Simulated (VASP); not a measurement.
# Cu (P6_3/mmc) in VASP: notebook, part 2 of 2

VASP 6.6.1. Earlier steps stand in the parts before.

### Step 3. Single point, r2SCAN

This run uses another cell than the first one, of 11.45 Å³/atom, 0.801 times its volume.

POSCAR

```
Cu
1.0
    2.5294745986      0.0000000000      0.0000000000
   -1.2647372993      2.1905892606      0.0000000000
    0.0000000000      0.0000000000      8.2645821321
Cu
4
Direct
    0.0000000000      0.0000000000      0.0000000000
    0.0000000000      0.0000000000      0.5000000000
    0.3333333333      0.6666666667      0.2500000000
    0.6666666667      0.3333333333      0.7500000000
```

INCAR.step1

```
SYSTEM = Cu
PREC = Accurate
ENCUT = 520
ISMEAR = 0
SIGMA = 0.1
LREAL = .False.
LASPH = .True.
NELM = 80
NBANDS = 30
GGA = PE
ALGO = Normal
EDIFF = 1E-4
LWAVE = .True.
LCHARG = .False.
```

INCAR.step2

```
SYSTEM = Cu
PREC = Accurate
ENCUT = 520
EDIFF = 1E-6
ISMEAR = 0
SIGMA = 0.1
LREAL = .False.
LASPH = .True.
NELM = 80
ALGO = Normal
ISIF = 2
LWAVE = .False.
LCHARG = .False.
METAGGA = R2SCAN
LMIXTAU = .True.
NBANDS = 30
ISTART = 1
```

KPOINTS

```
regular mesh
0
Gamma
  18 18 6
  0 0 0
```

Potentials or basis: VASP PAW PBE potentials, release 64 (Cu).

Launch:

```bash
cat potpaw_PBE.64/Cu/POTCAR > POTCAR
cp INCAR.step1 INCAR
mpirun -np 1 vasp_std > vasp.out
cp INCAR.step2 INCAR
mpirun -np 1 vasp_std > vasp.out
```

OUTCAR:

```text
SYSTEM = Cu
   PREC = Accurate
   ENCUT = 520
   EDIFF = 1E-6
   ISMEAR = 0
   LREAL = .False.
   LASPH = .True.
   NELM = 80
   ISIF = 2
   METAGGA = R2SCAN
   ISTART = 1

 ion  position               nearest neighbor table
   1  0.000  0.000  0.000-   3 2.53   4 2.53   3 2.53   4 2.53   4 2.53   3 2.53
   2  0.000  0.000  0.500-   3 2.53   4 2.53   3 2.53   4 2.53   4 2.53   3 2.53
   3  0.333  0.667  0.250-   1 2.53   2 2.53   1 2.53   2 2.53   1 2.53   2 2.53
   4  0.667  0.333  0.750-   1 2.53   2 2.53   1 2.53   2 2.53   1 2.53   2 2.53

  LATTYP: Found a hexagonal cell.
 ALAT       =     2.5294745986
 C/A-ratio  =     3.2673117717

  Lattice vectors:

 A1 = (   2.5294745986,   0.0000000000,   0.0000000000)
 A2 = (  -1.2647372993,   2.1905892606,   0.0000000000)
 A3 = (   0.0000000000,   0.0000000000,   8.2645821321)

Analysis of symmetry for initial positions (statically):
=====================================================================
 Subroutine PRICEL returns:
 Original cell was already a primitive cell.

 Routine SETGRP: Setting up the symmetry group for a
 hexagonal supercell.

 Subroutine GETGRP returns: Found 24 space group operations
 (whereof 12 operations were pure point group operations)
 out of a pool of 24 trial point group operations.

The static configuration has the point symmetry D_3d.
 The point group associated with its full space group is D_6h.

Analysis of symmetry for dynamics (positions and initial velocities):
=====================================================================
 Subroutine PRICEL returns:
 Original cell was already a primitive cell.

 Routine SETGRP: Setting up the symmetry group for a
 hexagonal supercell.

 Subroutine GETGRP returns: Found 24 space group operations
 (whereof 12 operations were pure point group operations)
 out of a pool of 24 trial point group operations.

The dynamic configuration has the point symmetry D_3d.
 The point group associated with its full space group is D_6h.

 Subroutine INISYM returns: Found 24 space group operations
 (whereof 12 operations are pure point group operations),
 and found     1 'primitive' translations

----------------------------------------------------------------------------------------

                                     Primitive cell

  volume of cell :      45.7944

  direct lattice vectors                    reciprocal lattice vectors
     2.529474599  0.000000000  0.000000000     0.395339016  0.228249088  0.000000000
    -1.264737299  2.190589261  0.000000000     0.000000000  0.456498175  0.000000000
     0.000000000  0.000000000  8.264582132     0.000000000  0.000000000  0.120998253

  length of vectors
     2.529474599  2.529474599  8.264582132     0.456498175  0.456498175  0.120998253

  position of ions in fractional coordinates (direct lattice)
     0.000000000  0.000000000  0.000000000
     0.000000000  0.000000000  0.500000000
     0.333333333  0.666666667  0.250000000
     0.666666667  0.333333333  0.750000000

  ion indices of the primitive-cell ions
   primitive index   ion index
                 1           1
                 2           2
                 3           3
                 4           4

----------------------------------------------------------------------------------------

 KPOINTS: regular mesh

Automatic generation of k-mesh.
 Grid dimensions read from file:
 generate k-points for:   18   18    6

 Generating k-lattice:

  Cartesian coordinates                     Fractional coordinates (reciprocal lattice)
     0.021963279  0.012680505  0.000000000     0.055555556  0.000000000  0.000000000
     0.000000000  0.025361010  0.000000000     0.000000000  0.055555556  0.000000000
     0.000000000  0.000000000  0.020166376     0.000000000  0.000000000  0.166666667

  Length of vectors
     0.025361010  0.025361010  0.020166376

  Shift w.r.t. Gamma in fractional coordinates (k-lattice)
     0.000000000  0.000000000  0.000000000

 Subroutine IBZKPT returns following result:
 ===========================================

 Found    148 irreducible k-points:

 Following reciprocal coordinates:
            Coordinates               Weight
  0.000000  0.000000  0.000000      1.000000
  0.055556  0.000000  0.000000      6.000000
  0.111111  0.000000  0.000000      6.000000
  0.166667  0.000000  0.000000      6.000000
  0.222222  0.000000  0.000000      6.000000
  0.277778  0.000000  0.000000      6.000000
[... 16 lines left out ...]
  0.333333  0.111111  0.000000     12.000000
  0.388889  0.111111  0.000000     12.000000
 [... further k-points ...]
   k-points           NKPTS =    148   k-points in BZ     NKDIM =    148   number of bands    NBANDS=     30
   number of dos      NEDOS =    301   number of ions     NIONS =      4
   total plane-waves  NPLWV =  25600
   dimension x,y,z NGX =    20 NGY =   20 NGZ =   64
   dimension x,y,z NGXF=    40 NGYF=   40 NGZF=  128
   ions per type =               4
   NGX,Y,Z   is equivalent  to a cutoff of  13.14, 13.14, 12.87 a.u.
   NGXF,Y,Z  is equivalent  to a cutoff of  26.29, 26.29, 25.75 a.u.
 SYSTEM =  Cu
   PREC   = accura    normal or accurate (medium, high low for compatibility)
   ISTART =      1    job   : 0-new  1-cont  2-samecut
   ICHARG =      0    charge: 1-file 2-atom 10-const
   ISPIN  =      1    spin polarized calculation?
   LNONCOLLINEAR =      F non collinear calculations
   LSORBIT =      F    spin-orbit coupling
   LASPH  =      T    aspherical Exc in radial PAW
   ENCUT  =  520.0 eV  38.22 Ry    6.18 a.u.   4.70  4.70 15.37*2*pi/ulx,y,z
   NELM   =     80;   NELMIN=  2; NELMDL=  0     # of ELM steps
   EDIFF  = 0.1E-05   stopping-criterion for ELM
   LREAL  =      F    real-space projection
   EDIFFG = 0.1E-04   stopping-criterion for IOM
   NSW    =      0    number of steps for IOM
   IBRION =     -1    ionic relax: 0-MD 1-quasi-New 2-CG
   NFREE  =      0    steps in history (QN), initial steepest desc. (CG)
   ISIF   =      2    stress and relaxation
   ISYM   =      2    0-nonsym 1-usesym 2-fastsym
   POTIM  = 0.5000    time-step for ionic-motion
   TEBEG  =    0.0;   TEEND  =   0.0 temperature during run
   PSTRESS=    0.0 pullay stress
   NELECT =      44.0000    total number of electrons
   NUPDOWN=      -1.0000    fix difference up-down
   EMIN   =  10.00;   EMAX   =-10.00  energy-range for DOS
   EFERMI =   0.00;   METHOD = LEGACY
   ISMEAR =     0;   SIGMA  =   0.10  broadening in eV -4-tet -1-fermi 0-gaus
   EFERMI_NEDOS =   21; number of points for ismear=-14 and -15
   IALGO  =     38    algorithm
   IMIX   =      4    mixing-type and parameters
     AMIX     =   0.40;   BMIX     =  1.00
     AMIX_MAG =   1.60;   BMIX_MAG =  1.00
  volume/ion in A,a.u.               =      11.45        77.26
  Fermi-wavevector in a.u.,A,eV,Ry     =   1.615431  3.052721 35.505986  2.609616
  Thomas-Fermi vector in A             =   2.710180
   LORBIT       =      0    0 simple, 1 ext, 2 COOP (PROOUT), +10 PAW based schemes
   METAGGA = R2SCAN    functional components
   LHFCALC =     F    Hartree Fock is set to
   AEXX    =    0.0000 exact exchange contribution
   IVDW    =     0    specifies the selected vdW correction
   LEPSILON=     F    determine dielectric tensor
   LRPA    =     F    only Hartree local field effects (RPA)
 non-spin polarized calculation
 Gauss-broadening in eV      SIGMA  =   0.10
  energy-cutoff  :      520.00
  volume of cell :       45.79
 maximum number of plane-waves:      1255
 NGX is ok and might be reduce to    20
   NGX =  9   NGY =  9   NGZ = 31

 number of electron      43.9999989 magnetization

 Free energy of the ion-electron system (eV)
  ---------------------------------------------------
  ext. energy  EPLUGINS =         0.00000000
  ---------------------------------------------------
  free energy    TOTEN  =       -43.28782152 eV

  energy without entropy =      -43.28098126  energy(sigma->0) =      -43.28440139

 E-fermi :   7.7379     XC(G=0): -13.9543

 val. band max:        7.7315969323   @ k =   0.3889   0.0556   0.0000
 cond. band min:       7.7493678716   @ k =   0.2778   0.1667   0.0000
 fundamental gap:      0.0177709393
 Fermi energy:         7.7379304082

 k-point     1 :       0.0000    0.0000    0.0000
  band No.  band energies     occupation
      1      -2.1300      2.00000
      2       0.1161      2.00000
      3       0.1226      2.00000
      4       2.3679      2.00000
      5       4.2765      2.00000
      6       4.2805      2.00000
[... 781 lines left out ...]
     29      19.0689      0.00000
     30      19.7823      0.00000

 [... further k-points ...]
[... 5 lines left out ...]
  --------------------------------------------------------------------------------------
  -------------------------------------------------------------------------------------
  Total        0.1909809      0.1909809      0.2203899      0.0000000      0.0000000      0.0000000
  in kB        6.6817216      6.6817216      7.7106334      0.0000000      0.0000000      0.0000000
  external PRESSURE =       7.0246922 kB  Pullay stress =       0.0000000 kB

 VOLUME and BASIS-vectors are now :
 -----------------------------------------------------------------------------
  energy-cutoff  :      520.00
  volume of cell :       45.79
      direct lattice vectors                 reciprocal lattice vectors
     2.529474599  0.000000000  0.000000000     0.395339016  0.228249088  0.000000000
    -1.264737299  2.190589261  0.000000000     0.000000000  0.456498175  0.000000000
     0.000000000  0.000000000  8.264582132     0.000000000  0.000000000  0.120998253

 POSITION                                       TOTAL-FORCE (eV/Angst)
 -----------------------------------------------------------------------------------
      0.00000      0.00000      0.00000        -0.000000      0.000000     -0.000000
      0.00000      0.00000      4.13229        -0.000000      0.000000     -0.000000
     -0.00000      1.46039      2.06615         0.000000      0.000000     -0.000000
      1.26474      0.73020      6.19844        -0.000000      0.000000      0.000000
 -----------------------------------------------------------------------------------
    total drift:                                0.000000     -0.000000      0.000000

  FREE ENERGIE OF THE ION-ELECTRON SYSTEM (eV)
  ---------------------------------------------------
  free  energy   TOTEN  =       -43.2878215189 eV

  energy  without entropy=      -43.2809812614  energy(sigma->0) =      -43.28440139
```

It took 15 min on 1 thread of Intel Xeon Platinum 8259CL at 2.50GHz (Skylake/Cascade Lake), shared host; peak memory 0.27 GiB.

What came out:

* Free energy: -43.2878 eV
* Pressure: 0.7 GPa
* Band gap on the k mesh: zero (band 22 reaches 11.32 eV, above the bottom of band 23 at 5.86 eV)

Levels at points of the mesh, in eV from the Fermi level:
```tsv
k point	band 20	band 21	band 22	band 23	band 24	band 25
(0.00, 0.00, 0.00)	-2.06	-2.06	-1.76	-1.76	-1.10	4.18
(0.50, 0.00, 0.00)	-1.59	-0.65	0.45	1.07	1.70	5.04
(0.00, 0.00, 0.50)	-2.36	-1.88	-1.88	-1.88	-1.88	7.45
(0.50, 0.00, 0.50)	-1.62	0.07	0.07	1.49	1.49	5.56
```

Caveat: the PAW data sets were made with another functional, which shifts forces and pressure a little.
